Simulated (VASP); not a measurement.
# MnAs (P6_3/mmc) in VASP: notebook

The runs below take MnAs through single point, relaxation of shape and atoms at fixed volume, with r2SCAN+D4, LDA.

All numbers are computed with VASP 6.6.1; they aren't measurements. Logs are shortened: lines on timing, memory, paths and dates and some standing lists are left out, and cuts for length are marked.

## 1. The cell of the first run

Symmetry: P6_3/mmc, No. 194, hexagonal system. Conventional cell: a = 3.692 Å, b = 3.692 Å, c = 5.745 Å, α = 90.00°, β = 90.00°, γ = 120.00°. Mn (site symmetry -3m) has 6 As at 2.57 Å and 2 Mn at 2.87 Å within 3.4 Å. As (site symmetry -6m2) has 6 Mn at 2.57 Å within 3.4 Å.

## 2. Single point, r2SCAN+D4, collinear spin, antiferromagnetic start

Input file POSCAR:

```
MnAs
1.0
    3.6924452914      0.0000000000      0.0000000000
   -1.8462226457      3.1977514245      0.0000000000
    0.0000000000      0.0000000000      5.7452358679
Mn As
2 2
Direct
    0.0000000000      0.0000000000      0.0000000000
    0.0000000000      0.0000000000      0.5000000000
    0.3333333333      0.6666666667      0.2499981438
    0.6666666667      0.3333333333      0.7500018562
```

Input file INCAR.step1:

```
SYSTEM = MnAs
PREC     = Accurate       ! precision mode
ENCUT    = 550            ! plane-wave cutoff, eV
ISMEAR   = 0              ! smearing method
SIGMA    = 0.05           ! smearing width, eV
LREAL    = .FALSE.        ! projectors in reciprocal space
LASPH    = .TRUE.         ! aspherical terms in the spheres
NELM     = 200            ! most SCF steps
ISPIN    = 2              ! spin polarisation
MAGMOM   = 3.28 -3.28 0 0 ! initial moments
LMAXMIX  = 4              ! l up to which the mixer works
NBANDS   = 30             ! bands
GGA      = PE             ! functional
ALGO     = Normal         ! electronic algorithm
EDIFF    = 1E-5           ! SCF threshold, eV
LWAVE    = .TRUE.         ! write WAVECAR
LCHARG   = .FALSE.        ! write CHGCAR
GGA_COMPAT= .FALSE.
```

Input file INCAR.step2:

```
SYSTEM = MnAs
PREC     = Accurate       ! precision mode
ENCUT    = 550            ! plane-wave cutoff, eV
EDIFF    = 1E-6           ! SCF threshold, eV
ISMEAR   = 0              ! smearing method
SIGMA    = 0.05           ! smearing width, eV
LREAL    = .FALSE.        ! projectors in reciprocal space
LASPH    = .TRUE.         ! aspherical terms in the spheres
NELM     = 200            ! most SCF steps
ALGO     = Normal         ! electronic algorithm
ISIF     = 2              ! what is computed and relaxed
LWAVE    = .FALSE.        ! write WAVECAR
LCHARG   = .TRUE.         ! write CHGCAR
ISPIN    = 2              ! spin polarisation
MAGMOM   = 3.28 -3.28 0 0 ! initial moments
LORBIT   = 11             ! projections on sites
LMAXMIX  = 4              ! l up to which the mixer works
METAGGA  = R2SCAN         ! meta-GGA
LMIXTAU  = .TRUE.       
IVDW     = 13             ! dispersion correction
VDW_S6   = 1.0          
VDW_S8   = 0.6018749    
VDW_A1   = 0.51559235   
VDW_A2   = 5.77342911   
LELF     = .TRUE.         ! ELF
LVHAR    = .TRUE.       
NBANDS   = 30             ! bands
ISTART   = 1            
GGA_COMPAT= .FALSE.
```

Input file KPOINTS:

```
regular mesh
0
G
  8 8 4
  0 0 0
```

Potentials or basis: VASP PAW PBE potentials, release 64 (Mn_pv, As).

On the command line:

```console
> cat potpaw_PBE.64/Mn_pv/POTCAR potpaw_PBE.64/As/POTCAR > POTCAR
> cp INCAR.step1 INCAR
> mpirun -np 1 vasp_std > vasp.out
> cp INCAR.step2 INCAR
> mpirun -np 1 vasp_std > vasp.out
```

OUTCAR:

```text
SYSTEM = MnAs
   PREC = Accurate
   ENCUT = 550
   EDIFF = 1E-6
   ISMEAR = 0
   LREAL = .FALSE.
   LASPH = .TRUE.
   NELM = 200
   ISIF = 2
   ISPIN = 2
   LORBIT = 11
   METAGGA = R2SCAN
   IVDW = 13
   ISTART = 1

 ion  position               nearest neighbor table
   1  0.000  0.000  0.000-   3 2.57   4 2.57   4 2.57   3 2.57   4 2.57   3 2.57   2 2.87   2 2.87

   2  0.000  0.000  0.500-   3 2.57   4 2.57   4 2.57   3 2.57   4 2.57   3 2.57   1 2.87   1 2.87

   3  0.333  0.667  0.250-   1 2.57   1 2.57   1 2.57   2 2.57   2 2.57   2 2.57
   4  0.667  0.333  0.750-   1 2.57   1 2.57   1 2.57   2 2.57   2 2.57   2 2.57

  LATTYP: Found a hexagonal cell.
 ALAT       =     3.6924452914
 C/A-ratio  =     1.5559433964

  Lattice vectors:

 A1 = (   3.6924452914,   0.0000000000,   0.0000000000)
 A2 = (  -1.8462226457,   3.1977514245,   0.0000000000)
 A3 = (   0.0000000000,   0.0000000000,   5.7452358679)

Analysis of symmetry for initial positions (statically):
=====================================================================
 Subroutine PRICEL returns:
 Original cell was already a primitive cell.

 Routine SETGRP: Setting up the symmetry group for a
 hexagonal supercell.

 Subroutine GETGRP returns: Found 24 space group operations
 (whereof 12 operations were pure point group operations)
 out of a pool of 24 trial point group operations.

The static configuration has the point symmetry D_3d.
 The point group associated with its full space group is D_6h.

Analysis of symmetry for dynamics (positions and initial velocities):
=====================================================================
 Subroutine PRICEL returns:
 Original cell was already a primitive cell.

 Routine SETGRP: Setting up the symmetry group for a
 hexagonal supercell.

 Subroutine GETGRP returns: Found 24 space group operations
 (whereof 12 operations were pure point group operations)
 out of a pool of 24 trial point group operations.

The dynamic configuration has the point symmetry D_3d.
 The point group associated with its full space group is D_6h.

Analysis of structural, dynamic, and magnetic symmetry:
=====================================================================
 Subroutine PRICEL returns:
 Original cell was already a primitive cell.

 Routine SETGRP: Setting up the symmetry group for a
 hexagonal supercell.

 Subroutine GETGRP returns: Found 24 space group operations
 (whereof 12 operations were pure point group operations)
 out of a pool of 24 trial point group operations.

The overall configuration has the point symmetry D_3d.
 The point group associated with its full space group is D_6h.

 Subroutine INISYM returns: Found 24 space group operations
 (whereof 12 operations are pure point group operations),
 and found     1 'primitive' translations

----------------------------------------------------------------------------------------

                                     Primitive cell

  volume of cell :      67.8370

  direct lattice vectors                    reciprocal lattice vectors
     3.692445291  0.000000000  0.000000000     0.270823241  0.156359871  0.000000000
    -1.846222646  3.197751424  0.000000000     0.000000000  0.312719742  0.000000000
     0.000000000  0.000000000  5.745235868     0.000000000  0.000000000  0.174057258

  length of vectors
     3.692445291  3.692445291  5.745235868     0.312719742  0.312719742  0.174057258

  position of ions in fractional coordinates (direct lattice)
     0.000000000  0.000000000  0.000000000
     0.000000000  0.000000000  0.500000000
     0.333333333  0.666666667  0.249998144
     0.666666667  0.333333333  0.750001856

  ion indices of the primitive-cell ions
   primitive index   ion index
                 1           1
                 2           2
                 3           3
                 4           4

----------------------------------------------------------------------------------------

 KPOINTS: regular mesh

Automatic generation of k-mesh.
 Grid dimensions read from file:
 generate k-points for:    8    8    4

 Generating k-lattice:

  Cartesian coordinates                     Fractional coordinates (reciprocal lattice)
     0.033852905  0.019544984  0.000000000     0.125000000 -0.000000000  0.000000000
     0.000000000  0.039089968  0.000000000     0.000000000  0.125000000  0.000000000
     0.000000000  0.000000000  0.043514314     0.000000000  0.000000000  0.250000000

  Length of vectors
     0.039089968  0.039089968  0.043514314

  Shift w.r.t. Gamma in fractional coordinates (k-lattice)
     0.000000000  0.000000000  0.000000000

 Subroutine IBZKPT returns following result:
 ===========================================

 Found     30 irreducible k-points:

 Following reciprocal coordinates:
            Coordinates               Weight
  0.000000  0.000000  0.000000      1.000000
  0.125000  0.000000  0.000000      6.000000
  0.250000  0.000000  0.000000      6.000000
  0.375000  0.000000  0.000000      6.000000
  0.500000  0.000000  0.000000      3.000000
  0.125000  0.125000  0.000000      6.000000
[... 16 lines left out ...]
  0.250000  0.000000  0.500000      6.000000
  0.375000  0.000000  0.500000      6.000000
 [... further k-points ...]
   k-points           NKPTS =     30   k-points in BZ     NKDIM =     30   number of bands    NBANDS=     30
   number of dos      NEDOS =    301   number of ions     NIONS =      4
   total plane-waves  NPLWV =  37632
   dimension x,y,z NGX =    28 NGY =   28 NGZ =   48
   dimension x,y,z NGXF=    56 NGYF=   56 NGZF=   96
   ions per type =               2   2
   NGX,Y,Z   is equivalent  to a cutoff of  12.61, 12.61, 13.89 a.u.
   NGXF,Y,Z  is equivalent  to a cutoff of  25.21, 25.21, 27.78 a.u.
 SYSTEM =  MnAs
   PREC   = accura    normal or accurate (medium, high low for compatibility)
   ISTART =      1    job   : 0-new  1-cont  2-samecut
   ICHARG =      0    charge: 1-file 2-atom 10-const
   ISPIN  =      2    spin polarized calculation?
   LNONCOLLINEAR =      F non collinear calculations
   LSORBIT =      F    spin-orbit coupling
   LASPH  =      T    aspherical Exc in radial PAW
   ENCUT  =  550.0 eV  40.42 Ry    6.36 a.u.   7.06  7.06 10.99*2*pi/ulx,y,z
   NELM   =    200;   NELMIN=  2; NELMDL=  0     # of ELM steps
   EDIFF  = 0.1E-05   stopping-criterion for ELM
   LREAL  =      F    real-space projection
   EDIFFG = 0.1E-04   stopping-criterion for IOM
   NSW    =      0    number of steps for IOM
   IBRION =     -1    ionic relax: 0-MD 1-quasi-New 2-CG
   NFREE  =      0    steps in history (QN), initial steepest desc. (CG)
   ISIF   =      2    stress and relaxation
   ISYM   =      2    0-nonsym 1-usesym 2-fastsym
   POTIM  = 0.5000    time-step for ionic-motion
   TEBEG  =    0.0;   TEEND  =   0.0 temperature during run
   PSTRESS=    0.0 pullay stress
   NELECT =      36.0000    total number of electrons
   NUPDOWN=      -1.0000    fix difference up-down
   EMIN   =  10.00;   EMAX   =-10.00  energy-range for DOS
   EFERMI =   0.00;   METHOD = LEGACY
   ISMEAR =     0;   SIGMA  =   0.05  broadening in eV -4-tet -1-fermi 0-gaus
   EFERMI_NEDOS =   21; number of points for ismear=-14 and -15
   IALGO  =     38    algorithm
   IMIX   =      4    mixing-type and parameters
     AMIX     =   0.40;   BMIX     =  1.00
     AMIX_MAG =   1.60;   BMIX_MAG =  1.00
  volume/ion in A,a.u.               =      16.96       114.45
  Fermi-wavevector in a.u.,A,eV,Ry     =   1.325420  2.504680 23.901867  1.756738
  Thomas-Fermi vector in A             =   2.454882
   LORBIT       =     11    0 simple, 1 ext, 2 COOP (PROOUT), +10 PAW based schemes
   METAGGA = R2SCAN    functional components
   LHFCALC =     F    Hartree Fock is set to
   AEXX    =    0.0000 exact exchange contribution
   IVDW    =    13    specifies the selected vdW correction
   LEPSILON=     F    determine dielectric tensor
   LRPA    =     F    only Hartree local field effects (RPA)
 spin polarized calculation
 Gauss-broadening in eV      SIGMA  =   0.05
  energy-cutoff  :      550.00
  volume of cell :       67.84
 maximum number of plane-waves:      2005
   NGX = 15   NGY = 15   NGZ = 21

 number of electron      35.9999990 magnetization       0.0000000

 Free energy of the ion-electron system (eV)
  ---------------------------------------------------
  ext. energy  EPLUGINS =         0.00000000
  ---------------------------------------------------
  free energy    TOTEN  =       -60.56529465 eV

  energy without entropy =      -60.56226606  energy(sigma->0) =      -60.56378035

 E-fermi :   6.6152     XC(G=0): -11.8228

 val. band max:        6.5726768306   @ k =   0.2500   0.2500   0.0000
 cond. band min:       6.6246699280   @ k =   0.2500   0.1250   0.2500
 fundamental gap:      0.0519930974
 Fermi energy:         6.6152216188

 spin component 1

 k-point     1 :       0.0000    0.0000    0.0000
  band No.  band energies     occupation
      1     -45.6881      1.00000
      2     -45.6881      1.00000
      3     -45.6645      1.00000
      4     -40.7481      1.00000
      5     -40.7135      1.00000
      6     -40.7135      1.00000
[... 781 lines left out ...]
     29      17.2750      0.00000
     30      17.7663      0.00000

 [... further k-points ...]

 spin component 2

 k-point     1 :       0.0000    0.0000    0.0000
  band No.  band energies     occupation
      1     -45.6874      1.00000
      2     -45.6874      1.00000
      3     -45.6638      1.00000
      4     -40.7488      1.00000
      5     -40.7142      1.00000
      6     -40.7142      1.00000
[... 781 lines left out ...]
     29      17.2751      0.00000
     30      17.7662      0.00000

 [... further k-points ...]

------------------------ aborting loop because EDIFF is reached ----------------------------------------

  DFT-D4 for vdW energy calculation

  Edisp (eV):   -0.55071

  FORCE on cell =-STRESS in cart. coord.  units (eV):
  Direction    XX          YY          ZZ          XY          YZ          ZX
  --------------------------------------------------------------------------------------
  -------------------------------------------------------------------------------------
  Total      -0.76522    -0.76522    -0.91408     0.00000    -0.00000    -0.00000
  in kB     -18.07309   -18.07309   -21.58886     0.00000    -0.00000    -0.00000
  external pressure =      -19.25 kB  Pullay stress =        0.00 kB

 VOLUME and BASIS-vectors are now :
 -----------------------------------------------------------------------------
  energy-cutoff  :      550.00
  volume of cell :       67.84
      direct lattice vectors                 reciprocal lattice vectors
     3.692445291  0.000000000  0.000000000     0.270823241  0.156359871  0.000000000
    -1.846222646  3.197751424  0.000000000     0.000000000  0.312719742  0.000000000
     0.000000000  0.000000000  5.745235868     0.000000000  0.000000000  0.174057258

 POSITION                                       TOTAL-FORCE (eV/Angst)
 -----------------------------------------------------------------------------------
      0.00000      0.00000      0.00000         0.000000      0.000000      0.000000
      0.00000      0.00000      2.87262         0.000000      0.000000      0.000000
     -0.00000      2.13183      1.43630        -0.000000     -0.000000      0.000000
      1.84622      1.06592      4.30894        -0.000000      0.000000     -0.000000
 -----------------------------------------------------------------------------------
    total drift:                               -0.000000      0.000000      0.000000

  FREE ENERGIE OF THE ION-ELECTRON SYSTEM (eV)
  ---------------------------------------------------
  free  energy   TOTEN  =       -61.1160010567 eV

  energy  without entropy=      -61.1129724689  energy(sigma->0) =      -61.11448676

 total charge

# of ion       s       p       d       tot
------------------------------------------
    1        0.296   6.247   5.011  11.554
    2        0.296   6.247   5.011  11.554
    3        1.222   1.584   0.050   2.857
    4        1.222   1.584   0.050   2.857
--------------------------------------------------
tot          3.036  15.662  10.122  28.821

 magnetization (x)

# of ion       s       p       d       tot
------------------------------------------
    1        0.039   0.042   3.490   3.570
    2       -0.039  -0.042  -3.490  -3.570
    3        0.000   0.000   0.000   0.000
    4        0.000   0.000   0.000   0.000
--------------------------------------------------
tot          0.000   0.000   0.000   0.000
```

It took 13 min on 1 thread of Intel Xeon 8259CL, shared host; peak memory 0.29 GiB.

Results:

```yaml
Free_energy: -61.1160 eV
Pressure: -1.9 GPa
Band_gap_on_the_k_mesh: zero (filled and empty bands overlap)
Net_moment: 0.00 μB per cell
Site_moments: Mn +3.57, -3.57; As +0.00 μB
Valence_electrons_inside_the_program's_atomic_spheres: Mn 11.55; As 2.86
Dispersion_energy_per_atom: -0.138 eV
```

Caveat: the antiferromagnetic order is the one typed at the start, and another may lie lower; the PAW data sets were made with another functional, which shifts forces and pressure a little.

## 3. Relaxation of shape and atoms at fixed volume, LDA, collinear spin, antiferromagnetic start (13.65 Å³/atom)

This run uses another cell than the first one, of 13.65 Å³/atom.

Input file INCAR:

```
ALGO     = Normal         # electronic algorithm
EDIFF    = 1E-7           # SCF threshold, eV
EDIFFG   = -0.01          # ionic threshold
ENCUT    = 500            # plane-wave cutoff, eV
GGA_COMPAT= False        
IBRION   = 2              # ionic algorithm
ISIF     = 4              # what is computed and relaxed
ISMEAR   = 0              # smearing method
ISPIN    = 2              # spin polarisation
LASPH    = True           # aspherical terms in the spheres
LCHARG   = False          # write CHGCAR
LMAXMIX  = 4              # l up to which the mixer works
LORBIT   = 11             # projections on sites
LREAL    = False          # projectors in reciprocal space
LWAVE    = False          # write WAVECAR
MAGMOM   = 1.96 -1.96 0 0 # initial moments
NELM     = 200            # most SCF steps
NELMIN   = 4            
NSW      = 60             # ionic steps
PREC     = Accurate       # precision mode
SIGMA    = 0.05           # smearing width, eV
```

Input file KPOINTS:

```
k-points
0
Gamma
  8 8 4
```

Input file POSCAR:

```
MnAs
1.0
    3.3695908019      0.0000000000      0.0000000000
   -1.6847954010      2.9181512348      0.0000000000
    0.0000000000      0.0000000000      5.5507819519
Mn As
2 2
Direct
    0.0000000000      0.0000000000      0.0000000000
    0.0000000000      0.0000000000      0.5000000000
    0.3333333333      0.6666666667      0.2500056603
    0.6666666667      0.3333333333      0.7499943397
```

Potentials or basis: VASP PAW LDA potentials, release 64 (Mn_pv, As).

On the command line:

```console
> cat potpaw_LDA.64/Mn_pv/POTCAR potpaw_LDA.64/As/POTCAR > POTCAR
> mpirun -np 1 vasp_std > vasp.out
```

Wall time 2.7 min (1 thread of Intel Xeon 8259CL, shared host); peak memory 0.2 GiB.

Results (log left out):

| Property | Result |
| --- | --- |
| Free energy | -31.7753 eV |
| Pressure after relaxing | -0.1 GPa |
| Band gap on the k mesh | zero (filled and empty bands overlap) |
| Net moment | 0.00 μB per cell |
| Site moments | Mn +1.73, -1.73; As -0.00 μB |
| Valence electrons inside the program's atomic spheres | Mn 11.97; As 2.92 |

Stress tensor (GPa, compression positive):
```
-0.15  0.00  0.00
 0.00 -0.15  0.00
 0.00  0.00 -0.04
```

Final structure:
```xyz
4
Lattice="3.3696 0.0000 0.0000 -1.6848 2.9182 0.0000 0.0000 0.0000 5.5508" Properties=species:S:1:pos:R:3 pbc="T T T"
Mn    0.0000    0.0000    0.0000
Mn    0.0000    0.0000    2.7754
As    0.0000    1.9454    1.3877
As    1.6848    0.9727    4.1631
```

Levels at points of the mesh, in eV from the Fermi level:
Spin up:
| k point | band 16 | band 17 | band 18 | band 19 | band 20 | band 21 |
| --- | --- | --- | --- | --- | --- | --- |
| (0.00, 0.00, 0.00) | -1.02 | 0.20 | 0.20 | 1.48 | 1.71 | 1.72 |
| (0.50, 0.00, 0.00) | -0.95 | -0.79 | -0.49 | -0.29 | 0.73 | 0.97 |
| (0.00, 0.00, 0.50) | -1.51 | -0.21 | -0.21 | -0.16 | 0.87 | 3.72 |
| (0.50, 0.00, 0.50) | -0.92 | -0.89 | -0.59 | 0.68 | 0.93 | 1.86 |
Spin down:
| k point | band 14 | band 15 | band 16 | band 17 | band 18 | band 19 | band 20 | band 21 | band 22 |
| --- | --- | --- | --- | --- | --- | --- | --- | --- | --- |
| (0.00, 0.00, 0.00) | -1.75 | -1.02 | -1.02 | 0.20 | 0.20 | 1.48 | 1.71 | 1.72 | 1.72 |
| (0.50, 0.00, 0.00) | -2.71 | -1.51 | -0.95 | -0.79 | -0.49 | -0.29 | 0.73 | 0.97 | 2.01 |
| (0.00, 0.00, 0.50) | -2.24 | -1.51 | -1.51 | -0.21 | -0.21 | -0.16 | 0.87 | 3.72 | 3.72 |
| (0.50, 0.00, 0.50) | -2.68 | -1.94 | -0.92 | -0.89 | -0.59 | 0.68 | 0.93 | 1.87 | 2.41 |

Caveat: the antiferromagnetic order is the one typed at the start, and another may lie lower.

The gap in the log of VASP goes by the Fermi energy; the results here count the filled bands.